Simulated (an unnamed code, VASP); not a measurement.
## MgCd2S3: VASP beside the unnamed code

```
Mg Cd S
1.0
     3.69260    0.00000    0.00000
     0.00000    3.69260    0.00000
     0.00000    0.00000   10.93603
Mg Cd S
1 2 3
Direct
  0.50000 0.50000 0.00000
  0.50000 0.00000 0.60809
  0.00000 0.50000 0.39191
  0.50000 0.00000 0.35929
  0.00000 0.50000 0.64071
  0.00000 0.00000 0.00000
```

Change from the starting cell: species swapped into the Hf2GaSb3 type (P-4m2, No. 115).

Alike in both runs: functional PBE; k mesh 6 × 6 × 2; occupations gaussian, width 0.1 eV; no spin polarisation.

The unnamed code relaxed the structure, and its values are those at the end. VASP's run is a single point on that final structure, the one shown.

```csv
,VASP,unnamed code
version,VASP 6.6.1,unnamed code
potentials or method,"VASP PAW PBE potentials, release 64 (Mg, Cd, S)","scalar-relativistic, plane waves, PAW"
plane-wave cutoff (eV),520,420
valence electrons in the cell,44,68
```

VASP gave:

| Quantity | Value |
| --- | --- |
| gap on the k mesh at the Fermi level (eV) | 0.65 |
| least direct gap on the mesh (eV) | 0.82 |
| pressure (GPa) | 0.1 |
| rms of the force components (eV/Å) | 0.029 |

Problem. What did the unnamed code give for the same quantities?

Solution. gap on the k mesh at the Fermi level (eV): 0.66; least direct gap on the mesh (eV): 0.82; pressure (GPa): -0.1; rms of the force components (eV/Å): 0.016.

The functional is the same, so the differences come from potentials, cutoffs and numerics. VASP's potentials hold 44 valence electrons a cell and the unnamed code's 68, so a difference there can come from the potentials and not from the codes.

Time and hardware:

- unnamed code: 50 s of wall time on 1 thread of an Intel Xeon at 2.5 GHz (Skylake/Cascade Lake), started by `dft run input.yaml --threads 1 --pin off --max-ram 2560MiB --backend cpu --events-out ev --progress --plain --runs-dir out`.

Each run was timed once on a host shared with other jobs, which can slow it. The unnamed code's time covers its whole relaxation, of 2 steps. The unnamed code was a development build.
